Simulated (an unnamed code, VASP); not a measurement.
# Zr in VASP and in the unnamed code

File INCAR:

```
ALGO = Normal
EDIFF = 1E-7
EDIFFG = -0.002
ENCUT = 500
GGA = PE
GGA_COMPAT = False
IBRION = 2
ISIF = 3
ISMEAR = 0
IVDW = 12
LASPH = True
LCHARG = False
LREAL = False
LWAVE = False
NELM = 120
NELMIN = 4
NSW = 100
PREC = Accurate
SIGMA = 0.1
```

File KPOINTS:

```
k-points
0
Gamma
  16 16 16
```

File POSCAR:

```
Zr
1.0
   -1.7908472700      1.7908472700      1.7908472700
    1.7908472700     -1.7908472700      1.7908472700
    1.7908472700      1.7908472700     -1.7908472700
Zr
1
Direct
    0.0000000000      0.0000000000      0.0000000000
```

Input for the unnamed code:

```yaml
crystal:
  lattice:
    - [-1.79084727, 1.79084727, 1.79084727]
    - [1.79084727, -1.79084727, 1.79084727]
    - [1.79084727, 1.79084727, -1.79084727]
  atoms:
    - { symbol: Zr, position: [0.0, 0.0, 0.0] }
basis:
  ecutwfc: 420
kpoints:
  mp_grid: { grid: [16, 16, 16] }
hamiltonian:
  xc: pbe
  dispersion: d3bj
  pseudopotentials: { kind: paw, paw: { folder: soft_1 } }
scf:
  occupations: { method: gaussian, width: 0.1 }
output:
  forces: true
  stress: true
  eigenvalues: true
relax:
  adjacent_minimum: "off"
  f_tol: 0.002
  max_steps: 80
  cell: { stress_tol: 0.02 }
```

Alike in both runs: task relaxation of cell and atoms; functional PBE; dispersion D3(BJ); k mesh 16 × 16 × 16; occupations gaussian, width 0.1 eV; no spin polarisation.

|  | VASP | unnamed code |
| --- | --- | --- |
| version | VASP 6.6.1 | unnamed code |
| potentials or method | VASP PAW PBE potentials, release 64 (Zr_sv) | scalar-relativistic, plane waves, PAW |
| plane-wave cutoff (eV) | 500 | 420 |
| valence electrons in the cell | 12 | 12 |

VASP gave:

| Quantity | Value |
| --- | --- |
| gap on the k mesh at the Fermi level, each at its own relaxed structure (eV) | none |
| relaxed volume (Å³/atom) | 21.82 |
| relaxed length of the cell vector where the two differ most in proportion (Å) | 3.049 |

Problem. Estimate the unnamed code's values.

Solution. gap on the k mesh at the Fermi level, each at its own relaxed structure (eV): none; relaxed volume (Å³/atom): 21.81; relaxed length of the cell vector where the two differ most in proportion (Å): 3.049.

A gap of «none» marks a metal or a gap that the smearing closes.

Time and hardware:

- unnamed code: 3.6 s of wall time on 2 threads of an Intel Xeon 6975P-C (Granite Rapids), started by `dft run input.yaml --threads 2 --pin off --max-ram 5120MiB --backend cpu --events-out ev --progress --plain --runs-dir out`.

Each run was timed once on a shared host, so it is rough. The unnamed code's time covers its whole relaxation, of 5 steps. The unnamed code was a development build.
